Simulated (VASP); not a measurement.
A run of VASP 6.6.1 is set up as follows.

File INCAR:

```
PREC     = Accurate       # precision mode
ENCUT    = 600            # plane-wave cutoff, eV
EDIFF    = 1E-6           # SCF threshold, eV
ISMEAR   = 0              # smearing method
SIGMA    = 0.1            # smearing width, eV
LREAL    = F              # projectors in reciprocal space
LASPH    = T              # aspherical terms in the spheres
NELM     = 80             # most SCF steps
ALGO     = Normal         # electronic algorithm
ISIF     = 3              # what is computed and relaxed
LWAVE    = F              # write WAVECAR
LCHARG   = F              # write CHGCAR
GGA      = PE             # functional
IBRION   = 2              # ionic algorithm
NSW      = 90             # ionic steps
EDIFFG   = -0.04          # ionic threshold
```

Contents of KPOINTS:

```
regular mesh
0
Gamma
  6 6 2
```

The input POSCAR:

```
WC
1.0
    3.2587110000      0.0000000000      0.0000000000
   -1.6293555000      2.8221265100      0.0000000000
    0.0000000000      0.0000000000     10.7380368800
W C
4 4
Direct
    0.3333333300      0.6666666700      0.8750000000
    0.6666666700      0.3333333300      0.1250000000
    0.6666666700      0.3333333300      0.3750000000
    0.3333333300      0.6666666700      0.6250000000
    0.6666666700      0.3333333300      0.7500000000
    0.0000000000      0.0000000000      0.0000000000
    0.3333333300      0.6666666700      0.2500000000
    0.0000000000      0.0000000000      0.5000000000
```

Potentials or basis: VASP PAW PBE potentials, release 64 (W_sv, C).

Command:

```sh
$ cat potpaw_PBE.64/W_sv/POTCAR potpaw_PBE.64/C/POTCAR > POTCAR
$ mpirun -np 1 vasp_std > vasp.out
```

Problem. What does it give for the band gap on the k mesh?

Solution. Zero (bands 36 and 37 overlap by 1.31 eV).

Problem. Predict the relaxed cell.

Solution. a = 2.976 Å, b = 2.976 Å, c = 11.052 Å, α = 90.00°, β = 90.00°, γ = 120.00°.

Stress tensor (GPa, compression positive):
```
0.03 0.00 0.00
0.00 0.03 0.00
0.00 0.00 0.21
```

Caveat: the k points lie up to 0.41 Å⁻¹ apart in the final cell, too coarse for converged energies and pressures of a metal; spin-orbit coupling is left out, which moves the levels of the heavy elements.

Time and hardware: the PBE cell relaxation behind this (8 atoms in its input) took 18 min of wall time on one MPI rank of AMD EPYC 7R13 (Zen 3). The host was shared with other jobs.
